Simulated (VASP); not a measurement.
Here is a VASP 6.6.1 calculation.

INCAR

```
SYSTEM = Li3Zn
  ALGO = Normal
  EDIFF = 1E-7
  EDIFFG = -0.02
  ENCUT = 750
  GGA = PS
  GGA_COMPAT = .False.
  IBRION = 2
  ISIF = 3
  ISMEAR = 1
  IVDW = 12
  LASPH = .True.
  LCHARG = .False.
  LREAL = .False.
  LWAVE = .False.
  NELM = 120
  NELMIN = 4
  NSW = 80
  PREC = Accurate
  PSTRESS = 100.0
  SIGMA = 0.05
```

File KPOINTS:

```
k-points
0
Gamma
  12 12 12
  0 0 0
```

Contents of POSCAR:

```
Li3Zn
1.0
    0.0000000000      3.1700000000      3.1700000000
    3.1700000000      0.0000000000      3.1700000000
    3.1700000000      3.1700000000      0.0000000000
Zn Li
1 3
Direct
    0.0000000000      0.0000000000      0.0000000000
    0.5000000000      0.5000000000      0.5000000000
    0.2500000000      0.2500000000      0.2500000000
    0.7500000000      0.7500000000      0.7500000000
```

Potentials or basis: VASP PAW PBE potentials, release 64 (Zn, Li_sv).

Command:

```bash
$ cat potpaw_PBE.64/Zn/POTCAR potpaw_PBE.64/Li_sv/POTCAR > POTCAR
$ mpirun -np 1 vasp_std > vasp.out
```

Question: What does it give for the space group after relaxing (to 0.1 Å)?

Answer: Fm-3m (No. 225).

Question: What does it give for the relaxed volume?

Answer: 11.60 Å³/atom.

The path:
```
step  energy change (eV)  largest force (eV/Å)  pressure (GPa)  volume (Å³)
   1              0.0000                0.0000           -2.37        63.71
   2              0.0014                0.0000            3.18        53.03
   3              0.1913                0.0000            8.54        47.65
   4              0.2631                0.0000           10.18        46.41
```

Caveat: the cell is relaxed towards a set pressure, so the run minimises the enthalpy, not the energy; the volume moved by over 15 % at a fixed basis, so the end points are rough; the PAW data sets were made with another functional, which shifts forces and pressure a little.

Cost: the PBEsol+D3(BJ) cell relaxation behind this (4 atoms in its input) took 6.5 min of wall time on one MPI rank of AMD EPYC 7R13 (Zen 3). The host was shared with other jobs, which can slow a run.
